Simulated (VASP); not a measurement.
The system is PbSe.

```
CELL_PARAMETERS angstrom
2.13770 -5.99676 0.00000
2.13770 5.99676 0.00000
0.00000 0.00000 4.43349
ATOMIC_POSITIONS crystal
Pb 0.62844 0.37156 0.75000
Pb 0.37156 0.62844 0.25000
Se 0.86268 0.13732 0.75000
Se 0.13732 0.86268 0.25000
```

Base run:

```yaml
Program: VASP 6.6.1
Functional: HSE06
Potentials_or_basis: VASP PAW PBE potentials, release 64 (Pb_d, Se)
Cutoff: 520 eV
k_mesh: 4 × 4 × 4
Occupations: gaussian, width 0.01 eV
Spin: no spin polarisation
```

Its results: band gap on the k mesh 1.63 eV (least direct gap 1.93 eV); pressure 0.5 GPa; largest force 0.085 eV/Å.

Q: The run is repeated on the same cell with these changes: functional from HSE06 to PBE-based global hybrid with 20 % exact exchange; share of exact exchange from 0.25 to 0.2. What comes out?

A: Band gap on the k mesh 2.02 eV (least direct gap 2.32 eV); pressure 0.7 GPa; largest force 0.054 eV/Å.

Caveats: the PAW data sets were made with another functional, which shifts forces and pressure a little; spin-orbit coupling is left out, which moves the levels of the heavy elements.

A k mesh can miss the band edges.

Run times: of two timed runs behind this (inputs of 4 atoms), the shorter took 37 min of wall time and the longer 43 min, on 4 MPI ranks of Intel Xeon Platinum 8559C (Emerald Rapids). For example: HSE06 single point, 43 min. Launch command: `mpirun -np 4 vasp_std > vasp.out`. The hosts were shared with other jobs.
